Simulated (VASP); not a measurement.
# Ta7Ti (Cmmm) in VASP: single point with PBE

Aim: the single point of Ta7Ti with PBE.

All numbers are computed with VASP 6.6.1; they aren't measurements. Logs are shortened: lines on timing, memory, paths and dates and some standing lists are left out, and cuts for length are marked.

## 1. The cell of the first run

The structure is orthorhombic, space group Cmmm (No. 65). The conventional cell has a = 3.319 Å, b = 4.671 Å, c = 18.712 Å, α = 90.00°, β = 90.00°, γ = 90.00°. Ti (site symmetry mmm) has 8 Ta at 2.85 to 3.29 Å and 6 Ti at 2.87 to 3.32 Å within 3.8 Å. Ta (site symmetry mm2) has 4 Ti at 2.85 to 3.29 Å and 10 Ta at 2.87 to 3.32 Å within 3.8 Å. Within 3.8 Å of Ta (site symmetry mm2) lie 14 Ta at 2.87 to 3.32 Å. Ta (site symmetry mm2) has 14 Ta at 2.87 to 3.32 Å within 3.8 Å. Ta (site symmetry mmm) has 14 Ta at 2.87 to 3.32 Å within 3.8 Å.

## 2. Single point, PBE

INCAR reads:

```
PREC     = Accurate       # precision mode
ENCUT    = 500            # plane-wave cutoff, eV
EDIFF    = 1E-6           # SCF threshold, eV
ISMEAR   = 0              # smearing method
SIGMA    = 0.1            # smearing width, eV
LREAL    = False          # projectors in reciprocal space
LASPH    = True           # aspherical terms in the spheres
NELM     = 120            # most SCF steps
ALGO     = Normal         # electronic algorithm
ISIF     = 2              # what is computed and relaxed
LWAVE    = False          # write WAVECAR
LCHARG   = True           # write CHGCAR
GGA      = PE             # functional
LELF     = True           # ELF
LVHAR    = True         
NBANDS   = 54             # bands
GGA_COMPAT= False
```

KPOINTS reads:

```
Automatic mesh
0
Gamma
  12 12 2
```

POSCAR reads:

```
Ta7Ti
1.0
    1.6595172024     -2.3356642817      0.0000000000
    1.6595172024      2.3356642817      0.0000000000
    0.0000000000      0.0000000000     18.7116389619
Ti Ta
1 7
Direct
    0.0000000000      0.0000000000      0.0000000000
    0.5000000000      0.5000000000      0.8762404938
    0.0000000000      0.0000000000      0.7513200290
    0.5000000000      0.5000000000      0.3745268758
    0.0000000000      0.0000000000      0.5000000000
    0.5000000000      0.5000000000      0.6254731242
    0.5000000000      0.5000000000      0.1237595062
    0.0000000000      0.0000000000      0.2486799710
```

Potentials or basis: VASP PAW PBE potentials, release 64 (Ti_sv, Ta_pv).

The run is started by

```
cat potpaw_PBE.64/Ti_sv/POTCAR potpaw_PBE.64/Ta_pv/POTCAR > POTCAR
mpirun -np 1 vasp_std > vasp.out
```

OUTCAR:

```text
PREC = Accurate
   ENCUT = 500
   EDIFF = 1E-6
   ISMEAR = 0
   LREAL = False
   LASPH = True
   NELM = 120
   ISIF = 2
   GGA = PE

 ion  position               nearest neighbor table
   1  0.000  0.000  0.000-   2 2.85   7 2.85   2 2.85   7 2.85
   2  0.500  0.500  0.876-   1 2.85   1 2.85   3 2.87   3 2.87   3 3.30   3 3.30
   3  0.000  0.000  0.751-   2 2.87   2 2.87   6 2.88   6 2.88   2 3.30   2 3.30   6 3.32   6 3.32

   4  0.500  0.500  0.375-   5 2.88   5 2.88   8 2.88   8 2.88   5 3.31   5 3.31   8 3.32   8 3.32

   5  0.000  0.000  0.500-   4 2.88   6 2.88   4 2.88   6 2.88   4 3.31   6 3.31   4 3.31   6 3.31

   6  0.500  0.500  0.625-   5 2.88   5 2.88   3 2.88   3 2.88   5 3.31   5 3.31   3 3.32   3 3.32

   7  0.500  0.500  0.124-   1 2.85   1 2.85   8 2.87   8 2.87   8 3.30   8 3.30
   8  0.000  0.000  0.249-   7 2.87   7 2.87   4 2.88   4 2.88   7 3.30   7 3.30   4 3.32   4 3.32

  LATTYP: Found a base centered orthorhombic cell.
 ALAT       =     3.3190344048
 B/A-ratio  =     1.4074360171
 C/A-ratio  =     5.6376755043

  Lattice vectors:

 A1 = (   1.6595172024,  -2.3356642817,   0.0000000000)
 A2 = (   1.6595172024,   2.3356642817,   0.0000000000)
 A3 = (   0.0000000000,   0.0000000000,  18.7116389619)

Analysis of symmetry for initial positions (statically):
=====================================================================
 Subroutine PRICEL returns:
 Original cell was already a primitive cell.

 Routine SETGRP: Setting up the symmetry group for a
 base centered orthorhombic supercell.

 Subroutine GETGRP returns: Found  8 space group operations
 (whereof  8 operations were pure point group operations)
 out of a pool of  8 trial point group operations.

The static configuration has the point symmetry D_2h.

Analysis of symmetry for dynamics (positions and initial velocities):
=====================================================================
 Subroutine PRICEL returns:
 Original cell was already a primitive cell.

 Routine SETGRP: Setting up the symmetry group for a
 base centered orthorhombic supercell.

 Subroutine GETGRP returns: Found  8 space group operations
 (whereof  8 operations were pure point group operations)
 out of a pool of  8 trial point group operations.

The dynamic configuration has the point symmetry D_2h.

 Subroutine INISYM returns: Found  8 space group operations
 (whereof  8 operations are pure point group operations),
 and found     1 'primitive' translations

----------------------------------------------------------------------------------------

                                     Primitive cell

  volume of cell :     145.0554

  direct lattice vectors                    reciprocal lattice vectors
     1.659517202 -2.335664282  0.000000000     0.301292448 -0.214071861  0.000000000
     1.659517202  2.335664282  0.000000000     0.301292448  0.214071861  0.000000000
     0.000000000  0.000000000 18.711638962     0.000000000  0.000000000  0.053442673

  length of vectors
     2.865191962  2.865191962 18.711638962     0.369599649  0.369599649  0.053442673

  position of ions in fractional coordinates (direct lattice)
     0.000000000  0.000000000  0.000000000
     0.500000000  0.500000000  0.876240494
     0.000000000  0.000000000  0.751320029
     0.500000000  0.500000000  0.374526876
     0.000000000  0.000000000  0.500000000
     0.500000000  0.500000000  0.625473124
     0.500000000  0.500000000  0.123759506
     0.000000000  0.000000000  0.248679971

  ion indices of the primitive-cell ions
   primitive index   ion index
                 1           1
                 2           2
                 3           3
                 4           4
                 5           5
                 6           6
                 7           7
                 8           8

----------------------------------------------------------------------------------------

 KPOINTS: Automatic mesh

Automatic generation of k-mesh.
 Grid dimensions read from file:
 generate k-points for:   12   12    2

 Generating k-lattice:

  Cartesian coordinates                     Fractional coordinates (reciprocal lattice)
     0.025107704 -0.017839322  0.000000000     0.083333333  0.000000000  0.000000000
     0.025107704  0.017839322  0.000000000     0.000000000  0.083333333  0.000000000
     0.000000000  0.000000000  0.026721336     0.000000000  0.000000000  0.500000000

  Length of vectors
     0.030799971  0.030799971  0.026721336

  Shift w.r.t. Gamma in fractional coordinates (k-lattice)
     0.000000000  0.000000000  0.000000000

 Subroutine IBZKPT returns following result:
 ===========================================

 Found     86 irreducible k-points:

 Following reciprocal coordinates:
            Coordinates               Weight
  0.000000  0.000000  0.000000      1.000000
  0.083333  0.000000  0.000000      4.000000
  0.166667  0.000000  0.000000      4.000000
  0.250000  0.000000  0.000000      4.000000
  0.333333 -0.000000  0.000000      4.000000
  0.416667 -0.000000  0.000000      4.000000
[... 16 lines left out ...]
  0.500000  0.166667  0.000000      4.000000
 -0.416667  0.166667  0.000000      4.000000
 [... further k-points ...]
   k-points           NKPTS =     86   k-points in BZ     NKDIM =     86   number of bands    NBANDS=     54
   number of dos      NEDOS =    301   number of ions     NIONS =      8
   total plane-waves  NPLWV =  80640
   dimension x,y,z NGX =    24 NGY =   24 NGZ =  140
   dimension x,y,z NGXF=    48 NGYF=   48 NGZF=  280
   ions per type =               1   7
   NGX,Y,Z   is equivalent  to a cutoff of  13.93, 13.93, 12.44 a.u.
   NGXF,Y,Z  is equivalent  to a cutoff of  27.85, 27.85, 24.88 a.u.
 SYSTEM =  unknown system
   PREC   = accura    normal or accurate (medium, high low for compatibility)
   ISTART =      0    job   : 0-new  1-cont  2-samecut
   ICHARG =      2    charge: 1-file 2-atom 10-const
   ISPIN  =      1    spin polarized calculation?
   LNONCOLLINEAR =      F non collinear calculations
   LSORBIT =      F    spin-orbit coupling
   LASPH  =      T    aspherical Exc in radial PAW
   ENCUT  =  500.0 eV  36.75 Ry    6.06 a.u.   5.22  5.22 34.12*2*pi/ulx,y,z
   NELM   =    120;   NELMIN=  2; NELMDL= -5     # of ELM steps
   EDIFF  = 0.1E-05   stopping-criterion for ELM
   LREAL  =      F    real-space projection
   EDIFFG = 0.1E-04   stopping-criterion for IOM
   NSW    =      0    number of steps for IOM
   IBRION =     -1    ionic relax: 0-MD 1-quasi-New 2-CG
   NFREE  =      0    steps in history (QN), initial steepest desc. (CG)
   ISIF   =      2    stress and relaxation
   ISYM   =      2    0-nonsym 1-usesym 2-fastsym
   POTIM  = 0.5000    time-step for ionic-motion
   TEBEG  =    0.0;   TEEND  =   0.0 temperature during run
   PSTRESS=    0.0 pullay stress
   NELECT =      89.0000    total number of electrons
   NUPDOWN=      -1.0000    fix difference up-down
   EMIN   =  10.00;   EMAX   =-10.00  energy-range for DOS
   EFERMI =   0.00;   METHOD = LEGACY
   ISMEAR =     0;   SIGMA  =   0.10  broadening in eV -4-tet -1-fermi 0-gaus
   EFERMI_NEDOS =   21; number of points for ismear=-14 and -15
   IALGO  =     38    algorithm
   IMIX   =      4    mixing-type and parameters
     AMIX     =   0.40;   BMIX     =  1.00
     AMIX_MAG =   1.60;   BMIX_MAG =  1.00
  volume/ion in A,a.u.               =      18.13       122.36
  Fermi-wavevector in a.u.,A,eV,Ry     =   1.391106  2.628809 26.329660  1.935175
  Thomas-Fermi vector in A             =   2.514977
   LORBIT       =      0    0 simple, 1 ext, 2 COOP (PROOUT), +10 PAW based schemes
   GGA     = PE    functional components
   LHFCALC =     F    Hartree Fock is set to
   AEXX    =    0.0000 exact exchange contribution
   IVDW    =     0    specifies the selected vdW correction
   LEPSILON=     F    determine dielectric tensor
   LRPA    =     F    only Hartree local field effects (RPA)
 non-spin polarized calculation
 Gauss-broadening in eV      SIGMA  =   0.10
  energy-cutoff  :      500.00
  volume of cell :      145.06
 maximum number of plane-waves:      3710
 NGX is ok and might be reduce to    24

 number of electron      88.9999998 magnetization

 Free energy of the ion-electron system (eV)
  ---------------------------------------------------
  ext. energy  EPLUGINS =         0.00000000
  ---------------------------------------------------
  free energy    TOTEN  =       -90.38822688 eV

  energy without entropy =      -90.32312938  energy(sigma->0) =      -90.35567813

 E-fermi :   5.7039     XC(G=0): -12.4274

 val. band max:        5.7033635159   @ k =  -0.2500   0.0833   0.0000
 cond. band min:       5.7049059560   @ k =   0.1667   0.0833   0.0000
 fundamental gap:      0.0015424401
 Fermi energy:         5.7038992700

 k-point     1 :       0.0000    0.0000    0.0000
  band No.  band energies     occupation
      1     -50.7682      2.00000
      2     -28.4971      2.00000
      3     -28.3992      2.00000
      4     -28.2585      2.00000
      5     -28.0110      2.00000
      6     -27.8301      2.00000
[... 46 lines left out ...]
     53       8.2498      0.00000
     54       8.6492      0.00000

 k-point     2 :       0.0833    0.0000    0.0000
  band No.  band energies     occupation
      1     -50.7645      2.00000
      2     -28.4746      2.00000
      3     -28.3857      2.00000
      4     -28.2536      2.00000
      5     -28.0275      2.00000
      6     -27.8647      2.00000
[... 46 lines left out ...]
     53       8.2062      0.00000
     54       8.3756      0.00000

 k-point     3 :       0.1667    0.0000    0.0000
  band No.  band energies     occupation
      1     -50.7543      2.00000
      2     -28.4108      2.00000
      3     -28.3514      2.00000
      4     -28.2493      2.00000
      5     -28.0856      2.00000
      6     -27.9651      2.00000
[... 46 lines left out ...]
     53       8.2233      0.00000
     54       8.2721      0.00000
[... 1084 lines left out ...]
 k-point    23 :       0.5000    0.1667    0.0000
  band No.  band energies     occupation
      1     -50.7027      2.00000
      2     -28.4464      2.00000
      3     -28.4447      2.00000
      4     -28.4186      2.00000
      5     -28.4101      2.00000
      6     -28.3597      2.00000
[... 46 lines left out ...]
     53       8.4254      0.00000
     54       8.7946      0.00000

 k-point    24 :      -0.4167    0.1667    0.0000
  band No.  band energies     occupation
      1     -50.7079      2.00000
      2     -28.3787      2.00000
      3     -28.3767      2.00000
      4     -28.3506      2.00000
      5     -28.3489      2.00000
      6     -28.2847      2.00000
[... 46 lines left out ...]
     53       8.1518      0.00000
     54       8.7278      0.00000

 [... further k-points ...]
[... 5 lines left out ...]
  --------------------------------------------------------------------------------------
  -------------------------------------------------------------------------------------
  Total        0.0394885      0.0644793      0.0580521     -0.0000000      0.0000000      0.0000000
  in kB        0.4361619      0.7121916      0.6412019     -0.0000000      0.0000000      0.0000000
  external PRESSURE =       0.5965185 kB  Pullay stress =       0.0000000 kB

 VOLUME and BASIS-vectors are now :
 -----------------------------------------------------------------------------
  energy-cutoff  :      500.00
  volume of cell :      145.06
      direct lattice vectors                 reciprocal lattice vectors
     1.659517202 -2.335664282  0.000000000     0.301292448 -0.214071861  0.000000000
     1.659517202  2.335664282  0.000000000     0.301292448  0.214071861  0.000000000
     0.000000000  0.000000000 18.711638962     0.000000000  0.000000000  0.053442673

 POSITION                                       TOTAL-FORCE (eV/Angst)
 -----------------------------------------------------------------------------------
      0.00000      0.00000      0.00000         0.000000      0.000000      0.000000
      1.65952      0.00000     16.39590         0.000000      0.000000      0.008613
      0.00000      0.00000     14.05843         0.000000      0.000000      0.002828
      1.65952      0.00000      7.00801        -0.000000      0.000000     -0.000824
      0.00000      0.00000      9.35582         0.000000      0.000000      0.000000
      1.65952      0.00000     11.70363        -0.000000      0.000000      0.000824
      1.65952      0.00000      2.31574         0.000000      0.000000     -0.008613
      0.00000      0.00000      4.65321        -0.000000      0.000000     -0.002828
 -----------------------------------------------------------------------------------
    total drift:                                0.000000     -0.000000      0.000000

  FREE ENERGIE OF THE ION-ELECTRON SYSTEM (eV)
  ---------------------------------------------------
  free  energy   TOTEN  =       -90.3882268818 eV

  energy  without entropy=      -90.3231293791  energy(sigma->0) =      -90.35567813
```

Wall time 36 min (1 thread of Intel Xeon 8259CL, shared host); peak memory 0.61 GiB.

What came out:

- Free energy: -90.3882 eV
- Pressure: 0.1 GPa
- Largest force: 0.009 eV/Å
- Band gap on the k mesh: zero (an odd number of electrons rules out a gap without spin polarisation)

Forces in eV/Å, atoms in the order of the input:
```
Ti   0.000  0.000  0.000
Ta   0.000  0.000  0.009
Ta   0.000  0.000  0.003
Ta   0.000  0.000 -0.001
Ta   0.000  0.000  0.000
Ta   0.000  0.000  0.001
Ta   0.000  0.000 -0.009
Ta   0.000  0.000 -0.003
```

Levels at points of the mesh, in eV from the Fermi level:
| k point | band 42 | band 43 | band 44 | band 45 | band 46 | band 47 |
| --- | --- | --- | --- | --- | --- | --- |
| (0.00, 0.00, 0.00) | 0.34 | 0.42 | 0.45 | 0.57 | 0.67 | 0.78 |
| (0.50, 0.00, 0.00) | -0.60 | -0.23 | 0.31 | 0.43 | 0.50 | 0.51 |
| (0.50, 0.50, 0.00) | 0.06 | 0.22 | 1.10 | 1.11 | 1.52 | 1.72 |
| (0.00, 0.00, 0.50) | 0.28 | 0.37 | 0.58 | 0.72 | 0.76 | 0.87 |
| (0.50, 0.00, 0.50) | -0.40 | -0.28 | -0.17 | -0.02 | 1.02 | 1.17 |
| (0.50, 0.50, 0.50) | -0.04 | 0.17 | 0.98 | 1.13 | 1.79 | 1.89 |

Caveat: spin-orbit coupling is left out, which moves the levels of the heavy elements.
